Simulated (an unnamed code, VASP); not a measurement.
## Two plane-wave programs on CsEu

```
Eu Cs
1.0
     4.46442    0.00000    0.00000
    -2.23221    3.86630    0.00000
     0.00000    0.00000    8.00863
Eu Cs
1 1
Direct
  0.66667 0.33333 0.00000
  0.00000 0.00000 0.50000
```

Alike in both runs: task single point; functional PBE; k mesh 7 × 7 × 4; occupations fermi-dirac, width 0.05 eV; collinear spin.

|  | VASP | unnamed code |
| --- | --- | --- |
| version | VASP 6.6.1 | unnamed code |
| potentials or method | VASP PAW PBE potentials, release 64 (Eu, Cs_sv) | unnamed-code PAW |
| plane-wave cutoff (eV) | 520 | 420 |
| valence electrons in the cell | 26 | 26 |

```csv
,VASP,unnamed code,unnamed code less VASP
gap on the k mesh at the Fermi level (eV),none,none,-
pressure (GPa),-0.3,-0.2,+0.09
"traceless stress, the component that is largest in VASP (GPa)",0.05,0.03,-0.021
net moment per atom (μB),3.86,3.86,0.000
size of the moment on the site where the two differ most (μB),6.77,7.22,+0.458
```

Site moments also hang on the region over which each program counts them. A gap of «none» marks a metal or a gap that the smearing closes.

Neither program's run includes spin-orbit coupling.

How long it took:

|  | VASP | unnamed code |
| --- | --- | --- |
| wall time | not given | 16 s |
| run on | 1 core | 2 threads |
| processor | virtual AMD Turin | Arm Neoverse V1 |
| launch command | `mpirun -np 1 vasp_std > vasp.out` | `dft run input.yaml --threads 2 --pin off --max-ram 5632MiB --backend cpu --events-out ev --progress --plain --runs-dir out` |

Each time is that of a single run on a host shared with other jobs, which can slow it. A time includes anything else that the run computed. The unnamed code was a development build.
